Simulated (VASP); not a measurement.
NiC, 8 atoms in the cell. The typed cell holds 8 atoms: a = 4.711 Å, b = 4.711 Å, c = 2.356 Å, α = 90.00°, β = 90.00°, γ = 90.00°. 

| Property | Result |
| --- | --- |
| Program | VASP 6.6.1 |
| Task | single point |
| Functional | PBE |
| Potentials or basis | VASP PAW PBE potentials, release 64 (Ni, C) |
| Cutoff | 600 eV |
| k mesh | 1 × 1 × 1 |
| Occupations | fermi-dirac, width 0.1 eV |
| Spin | collinear spin, antiferromagnetic start |
| Starting moments | [1.0, -1.0, -1.0, 1.0, 0.0, 0.0, 0.0, 0.0] μB |
| Dipole correction | no |
| Further INCAR settings | ALGO = Normal; EDIFF = 1e-06; NBANDS = 42 |

Potentials or basis: VASP PAW PBE potentials, release 64 (Ni, C).

Launch:

```console
$ cat potpaw_PBE.64/Ni/POTCAR potpaw_PBE.64/C/POTCAR > POTCAR
$ mpirun -np 1 vasp_gam > vasp.out
```

Hardware: 1 thread of AMD EPYC 7R43 64-Core Processor (Zen 3), with other jobs on the host.

Task: How long does it take, and how much memory?

Result: Wall time 34 s on 1 thread of AMD EPYC 7R43 64-Core Processor (Zen 3), with other jobs on the host, peak memory 0.15 GiB. Counts: scf iterations 36, k points 1.
